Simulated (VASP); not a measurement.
# InSb in VASP: single point with PBE+D3(BJ)

Aim: the single point of InSb with PBE+D3(BJ).

Program: VASP 6.6.1. These are calculated values, not measurements. Logs are shortened: lines on timing, memory, paths and dates and some standing lists are left out, and cuts for length are marked.

## (1) The cell of the first run

The cell holds a slab with vacuum, 2 atoms: a = 4.645 Å, b = 4.645 Å, c = 19.049 Å, α = 90.00°, β = 90.00°, γ = 120.00°.

## (2) Single point, PBE+D3(BJ)

INCAR

```
SYSTEM = InSb
  PREC = Accurate
  ENCUT = 400
  EDIFF = 1E-6
  ISMEAR = 0
  SIGMA = 0.05
  LREAL = .False.
  LASPH = .True.
  NELM = 120
  ALGO = Normal
  ISIF = 2
  LWAVE = .False.
  LCHARG = .True.
  LDIPOL = .True.
  IDIPOL = 3
  DIPOL = 0.5 0.5 0.257
  GGA = PE
  IVDW = 12
  LELF = .True.
  LVHAR = .True.
  LVACPOTAV = .True.
  NBANDS = 16
  GGA_COMPAT = .False.
  NELMDL = -8
```

KPOINTS

```
Automatic mesh
0
Gamma
  6 6 1
  0 0 0
```

POSCAR

```
InSb
1.0
    4.6453219063      0.0000000000      0.0000000000
   -2.3226609532      4.0229667796      0.0000000000
    0.0000000000      0.0000000000     19.0491162848
In Sb
1 1
Direct
    0.3333333333      0.6666666667      0.2768925374
    0.6666666667      0.3333333333      0.2362314310
```

Potentials or basis: VASP PAW PBE potentials, release 64 (In_d, Sb).

Started as:

```console
cat potpaw_PBE.64/In_d/POTCAR potpaw_PBE.64/Sb/POTCAR > POTCAR
mpirun -np 1 vasp_std > vasp.out
```

OUTCAR:

```text
SYSTEM = InSb
   PREC = Accurate
   ENCUT = 400
   EDIFF = 1E-6
   ISMEAR = 0
   LREAL = .False.
   LASPH = .True.
   NELM = 120
   ISIF = 2
   GGA = PE
   IVDW = 12
   NELMDL = -8
 IVDW          = 12

 ion  position               nearest neighbor table
   1  0.333  0.667  0.277-   2 2.79   2 2.79   2 2.79
   2  0.667  0.333  0.236-   1 2.79   1 2.79   1 2.79

  LATTYP: Found a hexagonal cell.
 ALAT       =     4.6453219063
 C/A-ratio  =     4.1007096320

  Lattice vectors:

 A1 = (   4.6453219063,   0.0000000000,   0.0000000000)
 A2 = (  -2.3226609532,   4.0229667796,   0.0000000000)
 A3 = (   0.0000000000,   0.0000000000,  19.0491162848)

Analysis of symmetry for initial positions (statically):
=====================================================================
 Subroutine PRICEL returns:
 Original cell was already a primitive cell.

 Routine SETGRP: Setting up the symmetry group for a
 hexagonal supercell.

 Subroutine GETGRP returns: Found  6 space group operations
 (whereof  6 operations were pure point group operations)
 out of a pool of 24 trial point group operations.

The static configuration has the point symmetry C_3v.

Analysis of symmetry for dynamics (positions and initial velocities):
=====================================================================
 Subroutine PRICEL returns:
 Original cell was already a primitive cell.

 Routine SETGRP: Setting up the symmetry group for a
 hexagonal supercell.

 Subroutine GETGRP returns: Found  6 space group operations
 (whereof  6 operations were pure point group operations)
 out of a pool of 24 trial point group operations.

The dynamic configuration has the point symmetry C_3v.

 Subroutine INISYM returns: Found  6 space group operations
 (whereof  6 operations are pure point group operations),
 and found     1 'primitive' translations

----------------------------------------------------------------------------------------

                                     Primitive cell

  volume of cell :     355.9894

  direct lattice vectors                    reciprocal lattice vectors
     4.645321906  0.000000000  0.000000000     0.215270334  0.124286385  0.000000000
    -2.322660953  4.022966780  0.000000000     0.000000000  0.248572771  0.000000000
     0.000000000  0.000000000 19.049116285     0.000000000  0.000000000  0.052495874

  length of vectors
     4.645321906  4.645321906 19.049116285     0.248572771  0.248572771  0.052495874

  position of ions in fractional coordinates (direct lattice)
     0.333333333  0.666666667  0.276892537
     0.666666667  0.333333333  0.236231431

  ion indices of the primitive-cell ions
   primitive index   ion index
                 1           1
                 2           2

----------------------------------------------------------------------------------------

 KPOINTS: Automatic mesh

Automatic generation of k-mesh.
 Grid dimensions read from file:
 generate k-points for:    6    6    1

 Generating k-lattice:

  Cartesian coordinates                     Fractional coordinates (reciprocal lattice)
     0.035878389  0.020714398  0.000000000     0.166666667  0.000000000  0.000000000
     0.000000000  0.041428795  0.000000000     0.000000000  0.166666667  0.000000000
     0.000000000  0.000000000  0.052495874     0.000000000  0.000000000  1.000000000

  Length of vectors
     0.041428795  0.041428795  0.052495874

  Shift w.r.t. Gamma in fractional coordinates (k-lattice)
     0.000000000  0.000000000  0.000000000

 Subroutine IBZKPT returns following result:
 ===========================================

 Found      7 irreducible k-points:

 Following reciprocal coordinates:
            Coordinates               Weight
  0.000000  0.000000  0.000000      1.000000
  0.166667  0.000000  0.000000      6.000000
  0.333333 -0.000000  0.000000      6.000000
  0.500000  0.000000  0.000000      3.000000
  0.166667  0.166667  0.000000      6.000000
  0.333333  0.166667  0.000000     12.000000
  0.333333  0.333333  0.000000      2.000000
   k-points           NKPTS =      7   k-points in BZ     NKDIM =      7   number of bands    NBANDS=     16
   number of dos      NEDOS =    301   number of ions     NIONS =      2
   total plane-waves  NPLWV = 113400
   dimension x,y,z NGX =    30 NGY =   30 NGZ =  126
   dimension x,y,z NGXF=    60 NGYF=   60 NGZF=  252
   ions per type =               1   1
   NGX,Y,Z   is equivalent  to a cutoff of  10.74, 10.74, 11.00 a.u.
   NGXF,Y,Z  is equivalent  to a cutoff of  21.47, 21.47, 21.99 a.u.
 SYSTEM =  InSb
   PREC   = accura    normal or accurate (medium, high low for compatibility)
   ISTART =      0    job   : 0-new  1-cont  2-samecut
   ICHARG =      2    charge: 1-file 2-atom 10-const
   ISPIN  =      1    spin polarized calculation?
   LNONCOLLINEAR =      F non collinear calculations
   LSORBIT =      F    spin-orbit coupling
   LASPH  =      T    aspherical Exc in radial PAW
   ENCUT  =  400.0 eV  29.40 Ry    5.42 a.u.   7.58  7.58 31.06*2*pi/ulx,y,z
   NELM   =    120;   NELMIN=  2; NELMDL= -8     # of ELM steps
   EDIFF  = 0.1E-05   stopping-criterion for ELM
   LREAL  =      F    real-space projection
   EDIFFG = 0.1E-04   stopping-criterion for IOM
   NSW    =      0    number of steps for IOM
   IBRION =     -1    ionic relax: 0-MD 1-quasi-New 2-CG
   NFREE  =      0    steps in history (QN), initial steepest desc. (CG)
   ISIF   =      2    stress and relaxation
   ISYM   =      2    0-nonsym 1-usesym 2-fastsym
   POTIM  = 0.5000    time-step for ionic-motion
   TEBEG  =    0.0;   TEEND  =   0.0 temperature during run
   PSTRESS=    0.0 pullay stress
   NELECT =      18.0000    total number of electrons
   NUPDOWN=      -1.0000    fix difference up-down
   EMIN   =  10.00;   EMAX   =-10.00  energy-range for DOS
   EFERMI =   0.00;   METHOD = LEGACY
   ISMEAR =     0;   SIGMA  =   0.05  broadening in eV -4-tet -1-fermi 0-gaus
   EFERMI_NEDOS =   21; number of points for ismear=-14 and -15
   IALGO  =     38    algorithm
   IMIX   =      4    mixing-type and parameters
     AMIX     =   0.40;   BMIX     =  1.00
     AMIX_MAG =   1.60;   BMIX_MAG =  1.00
  volume/ion in A,a.u.               =     177.99      1201.17
  Fermi-wavevector in a.u.,A,eV,Ry     =   0.605369  1.143981  4.986144  0.366471
  Thomas-Fermi vector in A             =   1.659067
   LORBIT       =      0    0 simple, 1 ext, 2 COOP (PROOUT), +10 PAW based schemes
   GGA     = PE    functional components
   LHFCALC =     F    Hartree Fock is set to
   AEXX    =    0.0000 exact exchange contribution
   IVDW    =    12    specifies the selected vdW correction
   LEPSILON=     F    determine dielectric tensor
   LRPA    =     F    only Hartree local field effects (RPA)
 non-spin polarized calculation
 Gauss-broadening in eV      SIGMA  =   0.05
  energy-cutoff  :      400.00
  volume of cell :      355.99
 maximum number of plane-waves:      6493
   NGX = 15   NGY = 15   NGZ = 63

 number of electron      18.0000010 magnetization

 dipolmoment           0.000000      0.000000     -0.071715 electrons x Angstroem

 Free energy of the ion-electron system (eV)
  ---------------------------------------------------
  ext. energy  EPLUGINS =         0.00000000
  ---------------------------------------------------
  free energy    TOTEN  =        -6.18106264 eV

  energy without entropy =       -6.18106264  energy(sigma->0) =       -6.18106264

 E-fermi :  -2.7201     XC(G=0):  -2.3273

 val. band max:       -2.9714086190   @ k =   0.0000   0.0000   0.0000
 cond. band min:      -2.2305543285   @ k =   0.0000   0.0000   0.0000
 fundamental gap:      0.7408542905
 Fermi energy:        -2.7200777918

 k-point     1 :       0.0000    0.0000    0.0000
  band No.  band energies     occupation
      1     -17.2020      2.00000
      2     -17.1371      2.00000
      3     -17.1371      2.00000
      4     -17.0608      2.00000
      5     -17.0608      2.00000
      6     -12.2781      2.00000
[... 8 lines left out ...]
     15       1.8184      0.00000
     16       2.5501      0.00000

 k-point     2 :       0.1667    0.0000    0.0000
  band No.  band energies     occupation
      1     -17.1972      2.00000
      2     -17.1431      2.00000
      3     -17.1363      2.00000
      4     -17.0636      2.00000
      5     -17.0550      2.00000
      6     -12.0757      2.00000
[... 8 lines left out ...]
     15       2.0276      0.00000
     16       2.5557      0.00000

 k-point     3 :       0.3333   -0.0000    0.0000
  band No.  band energies     occupation
      1     -17.1895      2.00000
      2     -17.1533      2.00000
      3     -17.1354      2.00000
      4     -17.0691      2.00000
      5     -17.0423      2.00000
      6     -11.5536      2.00000
[... 8 lines left out ...]
     15       3.1196      0.00000
     16       3.4710      0.00000

 k-point     4 :       0.5000    0.0000    0.0000
  band No.  band energies     occupation
      1     -17.1876      2.00000
      2     -17.1566      2.00000
      3     -17.1352      2.00000
      4     -17.0717      2.00000
      5     -17.0357      2.00000
      6     -11.1758      2.00000
[... 8 lines left out ...]
     15       3.6295      0.00000
     16       3.8709      0.00000

 k-point     5 :       0.1667    0.1667    0.0000
  band No.  band energies     occupation
      1     -17.1903      2.00000
      2     -17.1511      2.00000
      3     -17.1361      2.00000
      4     -17.0670      2.00000
      5     -17.0465      2.00000
      6     -11.7070      2.00000
[... 8 lines left out ...]
     15       2.8133      0.00000
     16       2.8717      0.00000

 k-point     6 :       0.3333    0.1667    0.0000
  band No.  band energies     occupation
      1     -17.1840      2.00000
      2     -17.1578      2.00000
      3     -17.1367      2.00000
      4     -17.0700      2.00000
      5     -17.0383      2.00000
      6     -11.1928      2.00000
[... 8 lines left out ...]
     15       3.5266      0.00000
     16       3.7223      0.00000

 k-point     7 :       0.3333    0.3333    0.0000
  band No.  band energies     occupation
      1     -17.1782      2.00000
      2     -17.1616      2.00000
      3     -17.1382      2.00000
      4     -17.0695      2.00000
      5     -17.0381      2.00000
      6     -10.9722      2.00000
[... 8 lines left out ...]
     15       3.5985      0.00000
     16       3.6187      0.00000

------------------------ aborting loop because EDIFF is reached ----------------------------------------

 Edisp (eV)   -0.28310

 E8    (eV) :    -0.1448

  FORCE on cell =-STRESS in cart. coord.  units (eV):
  Direction    XX          YY          ZZ          XY          YZ          ZX
  --------------------------------------------------------------------------------------
  -------------------------------------------------------------------------------------
  Total      -0.01302    -0.01302    -0.00932     0.00000     0.00000     0.00000
  in kB      -0.05858    -0.05858    -0.04196     0.00000     0.00000     0.00000
  external pressure =       -0.05 kB  Pullay stress =        0.00 kB

 VOLUME and BASIS-vectors are now :
 -----------------------------------------------------------------------------
  energy-cutoff  :      400.00
  volume of cell :      355.99
      direct lattice vectors                 reciprocal lattice vectors
     4.645321906  0.000000000  0.000000000     0.215270334  0.124286385  0.000000000
    -2.322660953  4.022966780  0.000000000     0.000000000  0.248572771  0.000000000
     0.000000000  0.000000000 19.049116285     0.000000000  0.000000000  0.052495874

 POSITION                                       TOTAL-FORCE (eV/Angst)
 -----------------------------------------------------------------------------------
     -0.00000      2.68198      5.27456         0.000000      0.000000      0.015936
      2.32266      1.34099      4.50000        -0.000000      0.000000     -0.015936
 -----------------------------------------------------------------------------------
    total drift:                                0.000001     -0.000000      0.001674

  FREE ENERGIE OF THE ION-ELECTRON SYSTEM (eV)
  ---------------------------------------------------
  free  energy   TOTEN  =        -6.4641630061 eV

  energy  without entropy=       -6.4641630061  energy(sigma->0) =       -6.46416301

 vacuum level on the upper side and lower side of the slab         1.444         2.138
```

It took 62 s on 1 thread of AMD EPYC 7R43 (Zen 3), shared host; peak memory 0.3 GiB.

What came out:

* Free energy: -6.4642 eV
* Largest force: 0.016 eV/Å
* Band gap on the k mesh: 0.74 eV, direct
* Dispersion energy per atom: -0.142 eV

Forces in eV/Å, atoms in the order of the input:
```
In   0.000  0.000  0.016
Sb   0.000  0.000 -0.016
```

Caveat: spin-orbit coupling is left out, which moves the levels of the heavy elements.
